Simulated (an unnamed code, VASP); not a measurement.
W2C5F: VASP beside the unnamed code

```
W C F
1.0
     3.12232    0.00000    0.00000
     0.00000    3.12232    0.00000
     0.00000    0.00000    7.13697
W C F
2 5 1
Direct
  0.00000 0.00000 0.00000
  0.50000 0.50000 0.50000
  0.00000 0.50000 0.25307
  0.50000 0.00000 0.74693
  0.50000 0.00000 0.25307
  0.00000 0.50000 0.74693
  0.50000 0.50000 0.00000
  0.00000 0.00000 0.50000
```

Change from the starting cell: species swapped into the Al5CuMo2 type (P4/mmm, No. 123).

Alike in both runs: functional PBE; k mesh 12 × 12 × 6; occupations gaussian, width 0.1 eV; no spin polarisation.

The unnamed code relaxed the structure, and its values are those at the end. VASP's run is a single point on that final structure, the one shown.

|  | VASP | unnamed code |
| --- | --- | --- |
| version | VASP 6.6.1 | unnamed code |
| potentials or method | VASP PAW PBE potentials, release 64 (W_sv, C, F) | scalar-relativistic, plane waves, PAW |
| plane-wave cutoff (eV) | 520 | 420 |
| valence electrons in the cell | 55 | 55 |

```tsv
	VASP	unnamed code	unnamed code less VASP
gap on the k mesh at the Fermi level (eV)	none	none	-
pressure (GPa)	0.9	0.0	-0.88
```

A gap of «none» marks a metal or a gap that the smearing closes. The functional is the same, so the differences come from potentials, cutoffs and numerics.

Spin-orbit coupling is off throughout.

Run times:

- unnamed code: 133 s of wall time on 1 thread of an Arm Neoverse V1, started by `dft run input.yaml --threads 1 --pin off --max-ram 2560MiB --backend cpu --events-out ev --progress --plain --runs-dir out`.

Each run was timed once on a shared host, so it is rough. The unnamed code's time covers its whole relaxation, of 8 steps. The unnamed code was a development build.
